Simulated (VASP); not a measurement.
# TiB2 (P6/mmm) in VASP: single point with PBE

Aim: the single point of TiB2 with PBE.

Everything below comes from runs of VASP 6.6.1. Logs are shortened: lines on timing, memory, paths and dates and some standing lists are left out, and cuts for length are marked.

### Step 1. The cell of the first run

The structure is hexagonal, space group P6/mmm (No. 191). The conventional cell has a = 3.029 Å, b = 3.029 Å, c = 3.228 Å, α = 90.00°, β = 90.00°, γ = 120.00°. Within 3.1 Å of Ti (site symmetry 6/mmm) lie 12 B at 2.38 Å and 6 Ti at 3.03 Å. B (site symmetry -6m2) has 3 B at 1.75 Å and 6 Ti at 2.38 Å within 2.4 Å.

### Step 2. Single point, PBE

File INCAR:

```
SYSTEM = TiB2
PREC = Accurate ; ENCUT = 500
EDIFF = 1E-6 ; ISMEAR = 0
SIGMA = 0.05 ; LREAL = .False.
LASPH = .True. ; NELM = 120
ALGO = Normal ; ISIF = 2
LWAVE = .False. ; LCHARG = .False.
GGA = PE ; NBANDS = 16
GGA_COMPAT = .False.
```

File KPOINTS:

```
Automatic mesh
0
Gamma
  18 18 12
  0 0 0
```

File POSCAR:

```
TiB2
1.0
    3.0292000000      0.0000000000      0.0000000000
   -1.5146000000      2.6233641500      0.0000000000
    0.0000000000      0.0000000000      3.2284000000
Ti B
1 2
Direct
    0.0000000000      0.0000000000      0.0000000000
    0.3333333300      0.6666666700      0.5000000000
    0.6666666700      0.3333333300      0.5000000000
```

Potentials or basis: VASP PAW PBE potentials, release 64 (Ti_sv, B).

On the command line:

```sh
$ cat potpaw_PBE.64/Ti_sv/POTCAR potpaw_PBE.64/B/POTCAR > POTCAR
$ mpirun -np 1 vasp_std > vasp.out
```

OUTCAR:

```text
SYSTEM = TiB2
   PREC = Accurate
   ENCUT = 500
   EDIFF = 1E-6
   ISMEAR = 0
   LREAL = .False.
   LASPH = .True.
   NELM = 120
   ISIF = 2
   GGA = PE

 ion  position               nearest neighbor table
   1  0.000  0.000  0.000-   2 2.38   3 2.38   2 2.38   3 2.38   2 2.38   2 2.38   3 2.38   3 2.38
                             3 2.38   3 2.38   2 2.38   2 2.38
   2  0.333  0.667  0.500-   3 1.75   3 1.75   3 1.75   1 2.38   1 2.38   1 2.38   1 2.38   1 2.38
                             1 2.38
   3  0.667  0.333  0.500-   2 1.75   2 1.75   2 1.75   1 2.38   1 2.38   1 2.38   1 2.38   1 2.38
                             1 2.38

  LATTYP: Found a hexagonal cell.
 ALAT       =     3.0292000000
 C/A-ratio  =     1.0657599366

  Lattice vectors:

 A1 = (   3.0292000000,   0.0000000000,   0.0000000000)
 A2 = (  -1.5146000000,   2.6233641500,   0.0000000000)
 A3 = (   0.0000000000,   0.0000000000,   3.2284000000)

Analysis of symmetry for initial positions (statically):
=====================================================================
 Subroutine PRICEL returns:
 Original cell was already a primitive cell.

 Routine SETGRP: Setting up the symmetry group for a
 hexagonal supercell.

 Subroutine GETGRP returns: Found 24 space group operations
 (whereof 24 operations were pure point group operations)
 out of a pool of 24 trial point group operations.

The static configuration has the point symmetry D_6h.

Analysis of symmetry for dynamics (positions and initial velocities):
=====================================================================
 Subroutine PRICEL returns:
 Original cell was already a primitive cell.

 Routine SETGRP: Setting up the symmetry group for a
 hexagonal supercell.

 Subroutine GETGRP returns: Found 24 space group operations
 (whereof 24 operations were pure point group operations)
 out of a pool of 24 trial point group operations.

The dynamic configuration has the point symmetry D_6h.

 Subroutine INISYM returns: Found 24 space group operations
 (whereof 24 operations are pure point group operations),
 and found     1 'primitive' translations

----------------------------------------------------------------------------------------

                                     Primitive cell

  volume of cell :      25.6551

  direct lattice vectors                    reciprocal lattice vectors
     3.029200000  0.000000000  0.000000000     0.330120164  0.190594966  0.000000000
    -1.514600000  2.623364150  0.000000000     0.000000000  0.381189931  0.000000000
     0.000000000  0.000000000  3.228400000     0.000000000  0.000000000  0.309750960

  length of vectors
     3.029200000  3.029199997  3.228400000     0.381189931  0.381189931  0.309750960

  position of ions in fractional coordinates (direct lattice)
     0.000000000  0.000000000  0.000000000
     0.333333330  0.666666670  0.500000000
     0.666666670  0.333333330  0.500000000

  ion indices of the primitive-cell ions
   primitive index   ion index
                 1           1
                 2           2
                 3           3

----------------------------------------------------------------------------------------

 KPOINTS: Automatic mesh

Automatic generation of k-mesh.
 Grid dimensions read from file:
 generate k-points for:   18   18   12

 Generating k-lattice:

  Cartesian coordinates                     Fractional coordinates (reciprocal lattice)
     0.018340009  0.010588609  0.000000000     0.055555556  0.000000000  0.000000000
     0.000000000  0.021177218  0.000000000     0.000000000  0.055555556  0.000000000
     0.000000000  0.000000000  0.025812580     0.000000000  0.000000000  0.083333333

  Length of vectors
     0.021177218  0.021177218  0.025812580

  Shift w.r.t. Gamma in fractional coordinates (k-lattice)
     0.000000000  0.000000000  0.000000000

 Subroutine IBZKPT returns following result:
 ===========================================

 Found    259 irreducible k-points:

 Following reciprocal coordinates:
            Coordinates               Weight
  0.000000  0.000000  0.000000      1.000000
  0.055556  0.000000  0.000000      6.000000
  0.111111  0.000000  0.000000      6.000000
  0.166667  0.000000  0.000000      6.000000
  0.222222  0.000000  0.000000      6.000000
  0.277778  0.000000  0.000000      6.000000
[... 16 lines left out ...]
  0.333333  0.111111  0.000000     12.000000
  0.388889  0.111111  0.000000     12.000000
 [... further k-points ...]
   k-points           NKPTS =    259   k-points in BZ     NKDIM =    259   number of bands    NBANDS=     16
   number of dos      NEDOS =    301   number of ions     NIONS =      3
   total plane-waves  NPLWV =  13824
   dimension x,y,z NGX =    24 NGY =   24 NGZ =   24
   dimension x,y,z NGXF=    48 NGYF=   48 NGZF=   48
   ions per type =               1   2
   NGX,Y,Z   is equivalent  to a cutoff of  13.17, 13.17, 12.36 a.u.
   NGXF,Y,Z  is equivalent  to a cutoff of  26.34, 26.34, 24.72 a.u.
 SYSTEM =  TiB2
   PREC   = accura    normal or accurate (medium, high low for compatibility)
   ISTART =      0    job   : 0-new  1-cont  2-samecut
   ICHARG =      2    charge: 1-file 2-atom 10-const
   ISPIN  =      1    spin polarized calculation?
   LNONCOLLINEAR =      F non collinear calculations
   LSORBIT =      F    spin-orbit coupling
   LASPH  =      T    aspherical Exc in radial PAW
   ENCUT  =  500.0 eV  36.75 Ry    6.06 a.u.   5.52  5.52  5.89*2*pi/ulx,y,z
   NELM   =    120;   NELMIN=  2; NELMDL= -5     # of ELM steps
   EDIFF  = 0.1E-05   stopping-criterion for ELM
   LREAL  =      F    real-space projection
   EDIFFG = 0.1E-04   stopping-criterion for IOM
   NSW    =      0    number of steps for IOM
   IBRION =     -1    ionic relax: 0-MD 1-quasi-New 2-CG
   NFREE  =      0    steps in history (QN), initial steepest desc. (CG)
   ISIF   =      2    stress and relaxation
   ISYM   =      2    0-nonsym 1-usesym 2-fastsym
   POTIM  = 0.5000    time-step for ionic-motion
   TEBEG  =    0.0;   TEEND  =   0.0 temperature during run
   PSTRESS=    0.0 pullay stress
   NELECT =      18.0000    total number of electrons
   NUPDOWN=      -1.0000    fix difference up-down
   EMIN   =  10.00;   EMAX   =-10.00  energy-range for DOS
   EFERMI =   0.00;   METHOD = LEGACY
   ISMEAR =     0;   SIGMA  =   0.05  broadening in eV -4-tet -1-fermi 0-gaus
   EFERMI_NEDOS =   21; number of points for ismear=-14 and -15
   IALGO  =     38    algorithm
   IMIX   =      4    mixing-type and parameters
     AMIX     =   0.40;   BMIX     =  1.00
     AMIX_MAG =   1.60;   BMIX_MAG =  1.00
  volume/ion in A,a.u.               =       8.55        57.71
  Fermi-wavevector in a.u.,A,eV,Ry     =   1.454703  2.748990 28.792122  2.116161
  Thomas-Fermi vector in A             =   2.571823
   LORBIT       =      0    0 simple, 1 ext, 2 COOP (PROOUT), +10 PAW based schemes
   GGA     = PE    functional components
   LHFCALC =     F    Hartree Fock is set to
   AEXX    =    0.0000 exact exchange contribution
   IVDW    =     0    specifies the selected vdW correction
   LEPSILON=     F    determine dielectric tensor
   LRPA    =     F    only Hartree local field effects (RPA)
 non-spin polarized calculation
 Gauss-broadening in eV      SIGMA  =   0.05
  energy-cutoff  :      500.00
  volume of cell :       25.66
 maximum number of plane-waves:       678
 NGX is ok and might be reduce to    24

 number of electron      18.0000002 magnetization

 Free energy of the ion-electron system (eV)
  ---------------------------------------------------
  ext. energy  EPLUGINS =         0.00000000
  ---------------------------------------------------
  free energy    TOTEN  =       -24.43007874 eV

  energy without entropy =      -24.42978963  energy(sigma->0) =      -24.42993418

 E-fermi :  10.0418     XC(G=0): -12.7687

 val. band max:       10.0343571117   @ k =   0.0556   0.0556   0.5000
 cond. band min:      10.0824272417   @ k =   0.0556   0.0000   0.2500
 fundamental gap:      0.0480701300
 Fermi energy:        10.0418231939

 k-point     1 :       0.0000    0.0000    0.0000
  band No.  band energies     occupation
      1     -46.9577      2.00000
      2     -23.3110      2.00000
      3     -22.9935      2.00000
      4     -22.9935      2.00000
      5      -3.5096      2.00000
      6       7.3979      2.00000
[... 8 lines left out ...]
     15      15.7659      0.00000
     16      16.9206      0.00000

 k-point     2 :       0.0556    0.0000    0.0000
  band No.  band energies     occupation
      1     -46.9560      2.00000
      2     -23.3089      2.00000
      3     -23.0060      2.00000
      4     -22.9963      2.00000
      5      -3.4500      2.00000
      6       7.2230      2.00000
[... 8 lines left out ...]
     15      16.1576      0.00000
     16      17.1069      0.00000

 k-point     3 :       0.1111    0.0000    0.0000
  band No.  band energies     occupation
      1     -46.9513      2.00000
      2     -23.3030      2.00000
      3     -23.0420      2.00000
      4     -23.0045      2.00000
      5      -3.2728      2.00000
      6       6.7344      2.00000
[... 8 lines left out ...]
     15      17.0536      0.00000
     16      17.6800      0.00000

 k-point     4 :       0.1667    0.0000    0.0000
  band No.  band energies     occupation
      1     -46.9441      2.00000
      2     -23.2938      2.00000
      3     -23.0967      2.00000
      4     -23.0170      2.00000
      5      -2.9825      2.00000
      6       6.0245      2.00000
[... 8 lines left out ...]
     15      18.1950      0.00000
     16      18.2293      0.00000

 k-point     5 :       0.2222    0.0000    0.0000
  band No.  band energies     occupation
      1     -46.9353      2.00000
      2     -23.2826      2.00000
      3     -23.1632      2.00000
      4     -23.0322      2.00000
      5      -2.5857      2.00000
      6       5.1849      2.00000
[... 8 lines left out ...]
     15      17.6074      0.00000
     16      19.2018      0.00000

 k-point     6 :       0.2778    0.0000    0.0000
  band No.  band energies     occupation
      1     -46.9258      2.00000
      2     -23.2706      2.00000
      3     -23.2333      2.00000
      4     -23.0484      2.00000
      5      -2.0907      2.00000
      6       4.2810      2.00000
[... 8 lines left out ...]
     15      17.2492      0.00000
     16      19.1350      0.00000
[... 267 lines left out ...]
 k-point    21 :       0.2222    0.1111    0.0000
  band No.  band energies     occupation
      1     -46.9229      2.00000
      2     -23.2669      2.00000
      3     -23.2405      2.00000
      4     -23.0680      2.00000
      5      -1.9271      2.00000
      6       4.2914      2.00000
[... 8 lines left out ...]
     15      17.8257      0.00000
     16      19.1721      0.00000

 k-point    22 :       0.2778    0.1111    0.0000
  band No.  band energies     occupation
      1     -46.9146      2.00000
      2     -23.2967      2.00000
      3     -23.2563      2.00000
      4     -23.0874      2.00000
      5      -1.3468      2.00000
      6       3.4287      2.00000
[... 8 lines left out ...]
     15      17.8728      0.00000
     16      19.1361      0.00000

 k-point    23 :       0.3333    0.1111    0.0000
  band No.  band energies     occupation
      1     -46.9077      2.00000
      2     -23.3420      2.00000
      3     -23.2476      2.00000
      4     -23.1032      2.00000
      5      -0.6862      2.00000
      6       2.5467      2.00000
[... 8 lines left out ...]
     15      17.8951      0.00000
     16      18.9957      0.00000

 k-point    24 :       0.3889    0.1111    0.0000
  band No.  band energies     occupation
      1     -46.9033      2.00000
      2     -23.3715      2.00000
      3     -23.2420      2.00000
      4     -23.1136      2.00000
      5       0.0447      2.00000
      6       1.6756      2.00000
[... 8 lines left out ...]
     15      17.9131      0.00000
     16      18.8503      0.00000

 [... further k-points ...]

------------------------ aborting loop because EDIFF is reached ----------------------------------------

  FORCE on cell =-STRESS in cart. coord.  units (eV):
  Direction    XX          YY          ZZ          XY          YZ          ZX
  --------------------------------------------------------------------------------------
  -------------------------------------------------------------------------------------
  Total        0.1104293      0.1104293     -0.0199993      0.0000000     -0.0000000     -0.0000000
  in kB        6.8963778      6.8963777     -1.2489659      0.0000000     -0.0000000     -0.0000000
  external PRESSURE =       4.1812632 kB  Pullay stress =       0.0000000 kB

 VOLUME and BASIS-vectors are now :
 -----------------------------------------------------------------------------
  energy-cutoff  :      500.00
  volume of cell :       25.66
      direct lattice vectors                 reciprocal lattice vectors
     3.029200000  0.000000000  0.000000000     0.330120164  0.190594966  0.000000000
    -1.514600000  2.623364150  0.000000000     0.000000000  0.381189931  0.000000000
     0.000000000  0.000000000  3.228400000     0.000000000  0.000000000  0.309750960

 POSITION                                       TOTAL-FORCE (eV/Angst)
 -----------------------------------------------------------------------------------
      0.00000      0.00000      0.00000         0.000000      0.000000      0.000000
     -0.00000      1.74891      1.61420        -0.000000     -0.000000      0.000000
      1.51460      0.87445      1.61420         0.000000      0.000000     -0.000000
 -----------------------------------------------------------------------------------
    total drift:                               -0.000000     -0.000000     -0.000000

  FREE ENERGIE OF THE ION-ELECTRON SYSTEM (eV)
  ---------------------------------------------------
  free  energy   TOTEN  =       -24.4300787367 eV

  energy  without entropy=      -24.4297896254  energy(sigma->0) =      -24.42993418
```

Wall time 65 s (1 thread of AMD EPYC 7R13 (Zen 3), shared host); peak memory 0.19 GiB.

Results:

```yaml
Free_energy: -24.4301 eV
Pressure: 0.4 GPa
Band_gap_on_the_k_mesh: zero (bands 9 and 10 overlap by 0.59 eV)
```

The gap in the log of VASP goes by the Fermi energy; the results here count the filled bands.